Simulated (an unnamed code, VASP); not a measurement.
Two plane-wave programs on C

```xyz
2
Lattice="2.4664 0.0000 0.0000 -1.2332 2.1360 0.0000 0.0000 0.0000 4.4264" Properties=species:S:1:pos:R:3 pbc="T T T"
C     0.0000    1.4240    2.2132
C     1.2332    0.7120    2.2132
```

Change from the starting cell: the structure that the rattled cell fell into.

Alike in both runs: functional PBE; k mesh 24 × 24 × 12; occupations gaussian, width 0.1 eV; no spin polarisation.

The unnamed code relaxed the structure, and its values are those at the end. VASP's run is a single point on that final structure, the one shown.

|  | VASP | unnamed code |
| --- | --- | --- |
| version | VASP 6.6.1 | unnamed code |
| potentials or method | VASP PAW PBE potentials, release 64 (C) | scalar-relativistic, plane waves, PAW |
| plane-wave cutoff (eV) | 520 | 420 |
| valence electrons in the cell | 8 | 8 |

VASP gave:

| Property | Result |
| --- | --- |
| gap on the k mesh at the Fermi level (eV) | none |
| pressure (GPa) | 0.4 |

Problem. Which values does the unnamed code return?

Solution. gap on the k mesh at the Fermi level (eV): none; pressure (GPa): 0.0.

A gap of «none» marks a metal or a gap that the smearing closes. The functional is the same, so the differences come from potentials, cutoffs and numerics.

Time and hardware:

|  | unnamed code | VASP |
| --- | --- | --- |
| wall time | 51 s | not given |
| run on | 1 thread | 1 core |
| processor | Intel Xeon at 2.5 GHz (Skylake/Cascade Lake) | Intel Xeon 6975P-C (Granite Rapids) |
| launch command | `dft run input.yaml --threads 1 --pin off --max-ram 2560MiB --backend cpu --events-out ev --progress --plain --runs-dir out` | `mpirun -np 1 vasp_std > vasp.out` |

Each run was timed once on a host shared with other jobs, which can slow it. The unnamed code's time covers its whole relaxation, of 4 steps. The unnamed code was a development build.
